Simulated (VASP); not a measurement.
# Nb in VASP: single point with PBE+D3(BJ)

Aim: the single point of Nb with PBE+D3(BJ).

Everything below comes from runs of VASP 6.6.1. Logs are shortened: lines on timing, memory, paths and dates and some standing lists are left out, and cuts for length are marked.

### Step 1. The cell of the first run

The cell holds a slab with vacuum, 4 atoms: a = 2.829 Å, b = 2.829 Å, c = 28.538 Å, α = 90.00°, β = 90.00°, γ = 109.47°.

### Step 2. Single point, PBE+D3(BJ)

Input file INCAR:

```
SYSTEM = Nb
ALGO = Normal
DIPOL = 0.5 0.5 0.330
EDIFF = 1E-6
ENCUT = 400
GGA = PE
GGA_COMPAT = .FALSE.
IDIPOL = 3
ISIF = 2
ISMEAR = 1
IVDW = 12
LASPH = .TRUE.
LCHARG = .TRUE.
LDIPOL = .TRUE.
LELF = .TRUE.
LREAL = .FALSE.
LVACPOTAV = .TRUE.
LVHAR = .TRUE.
LWAVE = .FALSE.
NBANDS = 34
NELM = 120
NELMDL = -8
PREC = Accurate
SIGMA = 0.1
```

Input file KPOINTS:

```
k-points
0
G
  12 12 1
  0 0 0
```

Input file POSCAR:

```
Nb
1.0
    2.8290558264     -0.0000000079      0.0000000000
   -0.9430186163      2.6672594096      0.0000000000
    0.0000000000      0.0000000000     28.5380240560
Nb
4
Direct
    0.0000000000      0.0000000000      0.2102458106
    0.5000000000      0.5000000000      0.2888873453
    0.0000000000      0.0000000000      0.3703446807
    0.5000000000      0.5000000000      0.4491840187
```

Potentials or basis: VASP PAW PBE potentials, release 64 (Nb_sv).

The run is started by

```sh
$ cat potpaw_PBE.64/Nb_sv/POTCAR > POTCAR
$ mpirun -np 1 vasp_std > vasp.out
```

OUTCAR:

```text
SYSTEM = Nb
   EDIFF = 1E-6
   ENCUT = 400
   GGA = PE
   ISIF = 2
   ISMEAR = 1
   IVDW = 12
   LASPH = .TRUE.
   LREAL = .FALSE.
   NELM = 120
   NELMDL = -8
   PREC = Accurate
 IVDW          = 12

 ion  position               nearest neighbor table
   1  0.000  0.000  0.210-   2 2.78   2 2.78
   2  0.500  0.500  0.289-   1 2.78   1 2.78   3 2.84   3 2.84
   3  0.000  0.000  0.370-   4 2.78   4 2.78   2 2.84   2 2.84
   4  0.500  0.500  0.449-   3 2.78   3 2.78

  LATTYP: Found a base centered orthorhombic cell.
 ALAT       =     3.2667122729
 B/A-ratio  =     1.4142135708
 C/A-ratio  =     8.7360078489

  Lattice vectors:

 A1 = (   2.8290558264,  -0.0000000079,   0.0000000000)
 A2 = (  -0.9430186163,   2.6672594096,   0.0000000000)
 A3 = (   0.0000000000,   0.0000000000,  28.5380240560)

Analysis of symmetry for initial positions (statically):
=====================================================================
 Subroutine PRICEL returns:
 Original cell was already a primitive cell.

 Routine SETGRP: Setting up the symmetry group for a
 base centered orthorhombic supercell.

 Subroutine GETGRP returns: Found  4 space group operations
 (whereof  4 operations were pure point group operations)
 out of a pool of  8 trial point group operations.

The static configuration has the point symmetry C_2v.

Analysis of symmetry for dynamics (positions and initial velocities):
=====================================================================
 Subroutine PRICEL returns:
 Original cell was already a primitive cell.

 Routine SETGRP: Setting up the symmetry group for a
 base centered orthorhombic supercell.

 Subroutine GETGRP returns: Found  4 space group operations
 (whereof  4 operations were pure point group operations)
 out of a pool of  8 trial point group operations.

The dynamic configuration has the point symmetry C_2v.

 Subroutine INISYM returns: Found  4 space group operations
 (whereof  4 operations are pure point group operations),
 and found     1 'primitive' translations

----------------------------------------------------------------------------------------

                                     Primitive cell

  volume of cell :     215.3430

  direct lattice vectors                    reciprocal lattice vectors
     2.829055826 -0.000000008  0.000000000     0.353474821  0.124972222  0.000000000
    -0.943018616  2.667259410  0.000000000     0.000000001  0.374916664  0.000000000
     0.000000000  0.000000000 28.538024056     0.000000000  0.000000000  0.035040968

  length of vectors
     2.829055826  2.829055826 28.538024056     0.374916664  0.374916664  0.035040968

  position of ions in fractional coordinates (direct lattice)
     0.000000000  0.000000000  0.210245811
     0.500000000  0.500000000  0.288887345
     0.000000000  0.000000000  0.370344681
     0.500000000  0.500000000  0.449184019

  ion indices of the primitive-cell ions
   primitive index   ion index
                 1           1
                 2           2
                 3           3
                 4           4

----------------------------------------------------------------------------------------

 KPOINTS: k-points

Automatic generation of k-mesh.
 Grid dimensions read from file:
 generate k-points for:   12   12    1

 Generating k-lattice:

  Cartesian coordinates                     Fractional coordinates (reciprocal lattice)
     0.029456235  0.010414352  0.000000000     0.083333333  0.000000000  0.000000000
     0.000000000  0.031243055  0.000000000    -0.000000000  0.083333333  0.000000000
     0.000000000  0.000000000  0.035040968     0.000000000  0.000000000  1.000000000

  Length of vectors
     0.031243055  0.031243055  0.035040968

  Shift w.r.t. Gamma in fractional coordinates (k-lattice)
     0.000000000  0.000000000  0.000000000

 Subroutine IBZKPT returns following result:
 ===========================================

 Found     43 irreducible k-points:

 Following reciprocal coordinates:
            Coordinates               Weight
  0.000000  0.000000  0.000000      1.000000
  0.083333  0.000000  0.000000      4.000000
  0.166667  0.000000  0.000000      4.000000
  0.250000  0.000000  0.000000      4.000000
  0.333333  0.000000  0.000000      4.000000
  0.416667  0.000000  0.000000      4.000000
[... 16 lines left out ...]
  0.500000  0.166667  0.000000      4.000000
 -0.416667  0.166667  0.000000      4.000000
 [... further k-points ...]
   k-points           NKPTS =     43   k-points in BZ     NKDIM =     43   number of bands    NBANDS=     34
   number of dos      NEDOS =    301   number of ions     NIONS =      4
   total plane-waves  NPLWV =  62208
   dimension x,y,z NGX =    18 NGY =   18 NGZ =  192
   dimension x,y,z NGXF=    36 NGYF=   36 NGZF=  384
   ions per type =               4
   NGX,Y,Z   is equivalent  to a cutoff of  10.58, 10.58, 11.18 a.u.
   NGXF,Y,Z  is equivalent  to a cutoff of  21.15, 21.15, 22.37 a.u.
 SYSTEM =  Nb
   PREC   = accura    normal or accurate (medium, high low for compatibility)
   ISTART =      0    job   : 0-new  1-cont  2-samecut
   ICHARG =      2    charge: 1-file 2-atom 10-const
   ISPIN  =      1    spin polarized calculation?
   LNONCOLLINEAR =      F non collinear calculations
   LSORBIT =      F    spin-orbit coupling
   LASPH  =      T    aspherical Exc in radial PAW
   ENCUT  =  400.0 eV  29.40 Ry    5.42 a.u.   4.61  4.61 46.54*2*pi/ulx,y,z
   NELM   =    120;   NELMIN=  2; NELMDL= -8     # of ELM steps
   EDIFF  = 0.1E-05   stopping-criterion for ELM
   LREAL  =      F    real-space projection
   EDIFFG = 0.1E-04   stopping-criterion for IOM
   NSW    =      0    number of steps for IOM
   IBRION =     -1    ionic relax: 0-MD 1-quasi-New 2-CG
   NFREE  =      0    steps in history (QN), initial steepest desc. (CG)
   ISIF   =      2    stress and relaxation
   ISYM   =      2    0-nonsym 1-usesym 2-fastsym
   POTIM  = 0.5000    time-step for ionic-motion
   TEBEG  =    0.0;   TEEND  =   0.0 temperature during run
   PSTRESS=    0.0 pullay stress
   NELECT =      52.0000    total number of electrons
   NUPDOWN=      -1.0000    fix difference up-down
   EMIN   =  10.00;   EMAX   =-10.00  energy-range for DOS
   EFERMI =   0.00;   METHOD = LEGACY
   ISMEAR =     1;   SIGMA  =   0.10  broadening in eV -4-tet -1-fermi 0-gaus
   EFERMI_NEDOS =   21; number of points for ismear=-14 and -15
   IALGO  =     38    algorithm
   IMIX   =      4    mixing-type and parameters
     AMIX     =   0.40;   BMIX     =  1.00
     AMIX_MAG =   1.60;   BMIX_MAG =  1.00
  volume/ion in A,a.u.               =      53.84       363.30
  Fermi-wavevector in a.u.,A,eV,Ry     =   1.019450  1.926480 14.140226  1.039277
  Thomas-Fermi vector in A             =   2.152964
   LORBIT       =      0    0 simple, 1 ext, 2 COOP (PROOUT), +10 PAW based schemes
   GGA     = PE    functional components
   LHFCALC =     F    Hartree Fock is set to
   AEXX    =    0.0000 exact exchange contribution
   IVDW    =    12    specifies the selected vdW correction
   LEPSILON=     F    determine dielectric tensor
   LRPA    =     F    only Hartree local field effects (RPA)
 non-spin polarized calculation
 Methfessel and Paxton  Order N= 1 SIGMA  =   0.10
  energy-cutoff  :      400.00
  volume of cell :      215.34
 maximum number of plane-waves:      3967
   NGX =  9   NGY =  9   NGZ = 93

 dipolmoment           0.000000      0.000000     -0.000456 electrons x Angstroem

 number of electron      52.0000001 magnetization

 dipolmoment           0.000000      0.000000      0.000148 electrons x Angstroem

 Free energy of the ion-electron system (eV)
  ---------------------------------------------------
  ext. energy  EPLUGINS =         0.00000000
  ---------------------------------------------------
  free energy    TOTEN  =       -38.90485060 eV

  energy without entropy =      -38.90394268  energy(sigma->0) =      -38.90454796

 E-fermi :   0.8602     XC(G=0):  -4.8671

 val. band max:        0.8584098920   @ k =   0.3333   0.0833   0.0000
 cond. band min:       0.8687209455   @ k =  -0.3333   0.1667   0.0000
 fundamental gap:      0.0103110536
 Fermi energy:         0.8602056961

 k-point     1 :       0.0000    0.0000    0.0000
  band No.  band energies     occupation
      1     -53.7114      2.00000
      2     -53.7037      2.00000
      3     -53.4115      2.00000
      4     -53.2855      2.00000
      5     -30.2741      2.00000
      6     -30.0425      2.00000
[... 26 lines left out ...]
     33       3.7696      0.00000
     34       3.9352      0.00000

 k-point     2 :       0.0833    0.0000    0.0000
  band No.  band energies     occupation
      1     -53.7005      2.00000
      2     -53.6935      2.00000
      3     -53.4018      2.00000
      4     -53.2795      2.00000
      5     -30.2495      2.00000
      6     -30.0364      2.00000
[... 26 lines left out ...]
     33       3.6151      0.00000
     34       3.8634      0.00000

 k-point     3 :       0.1667    0.0000    0.0000
  band No.  band energies     occupation
      1     -53.6706      2.00000
      2     -53.6653      2.00000
      3     -53.3745      2.00000
      4     -53.2634      2.00000
      5     -30.1819      2.00000
      6     -30.0264      2.00000
[... 26 lines left out ...]
     33       3.5103      0.00000
     34       3.6688      0.00000
[... 704 lines left out ...]
 k-point    23 :       0.5000    0.1667    0.0000
  band No.  band energies     occupation
      1     -53.5260      2.00000
      2     -53.5246      2.00000
      3     -53.2259      2.00000
      4     -53.1803      2.00000
      5     -30.2712      2.00000
      6     -30.2517      2.00000
[... 26 lines left out ...]
     33       4.2912      0.00000
     34       4.5836      0.00000

 k-point    24 :      -0.4167    0.1667    0.0000
  band No.  band energies     occupation
      1     -53.5443      2.00000
      2     -53.5423      2.00000
      3     -53.2491      2.00000
      4     -53.1758      2.00000
      5     -30.1886      2.00000
      6     -30.1547      2.00000
[... 26 lines left out ...]
     33       4.0073      0.00000
     34       4.4961      0.00000

 [... further k-points ...]

------------------------ aborting loop because EDIFF is reached ----------------------------------------

 Edisp (eV)   -2.25359

 E8    (eV) :    -1.1341

  FORCE on cell =-STRESS in cart. coord.  units (eV):
  Direction    XX          YY          ZZ          XY          YZ          ZX
  --------------------------------------------------------------------------------------
  -------------------------------------------------------------------------------------
  Total      -3.50368    -2.95476    -0.29079     0.77629     0.00000     0.00000
  in kB     -26.06781   -21.98378    -2.16348     5.77570     0.00000     0.00000
  external pressure =      -16.74 kB  Pullay stress =        0.00 kB

 VOLUME and BASIS-vectors are now :
 -----------------------------------------------------------------------------
  energy-cutoff  :      400.00
  volume of cell :      215.34
      direct lattice vectors                 reciprocal lattice vectors
     2.829055826 -0.000000008  0.000000000     0.353474821  0.124972222  0.000000000
    -0.943018616  2.667259410  0.000000000     0.000000001  0.374916664  0.000000000
     0.000000000  0.000000000 28.538024056     0.000000000  0.000000000  0.035040968

 POSITION                                       TOTAL-FORCE (eV/Angst)
 -----------------------------------------------------------------------------------
      0.00000      0.00000      6.00000        -0.000000      0.000000     -0.015230
      0.94302      1.33363      8.24427        -0.000000      0.000000     -0.035915
      0.00000      0.00000     10.56891         0.000000      0.000000      0.067535
      0.94302      1.33363     12.81882         0.000000      0.000000     -0.016390
 -----------------------------------------------------------------------------------
    total drift:                                0.000000      0.000000      0.000306

  FREE ENERGIE OF THE ION-ELECTRON SYSTEM (eV)
  ---------------------------------------------------
  free  energy   TOTEN  =       -41.1584381456 eV

  energy  without entropy=      -41.1575302253  energy(sigma->0) =      -41.15813551

 vacuum level on the upper side and lower side of the slab         5.389         5.385
```

It took 12 min on 1 thread of AMD EPYC 7R13, shared host; peak memory 0.3 GiB.

Results:

| Property | Result |
| --- | --- |
| Free energy | -41.1584 eV |
| Largest force | 0.068 eV/Å |
| Band gap on the k mesh | zero (bands 26 and 27 overlap by 2.25 eV) |
| Dispersion energy per atom | -0.563 eV |

Forces on the atoms (eV/Å):
```
Nb   0.000  0.000 -0.015
Nb   0.000  0.000 -0.036
Nb   0.000  0.000  0.068
Nb   0.000  0.000 -0.016
```

Levels at points of the mesh, in eV from the Fermi level:
| k point | band 24 | band 25 | band 26 | band 27 | band 28 | band 29 |
| --- | --- | --- | --- | --- | --- | --- |
| (0.00, 0.00, 0.00) | -0.52 | -0.34 | 0.08 | 0.21 | 0.61 | 0.75 |
| (0.50, 0.00, 0.00) | -1.50 | 0.24 | 0.24 | 1.79 | 1.79 | 2.97 |
| (0.50, 0.50, 0.00) | -0.70 | -0.19 | 1.65 | 1.87 | 2.14 | 2.36 |
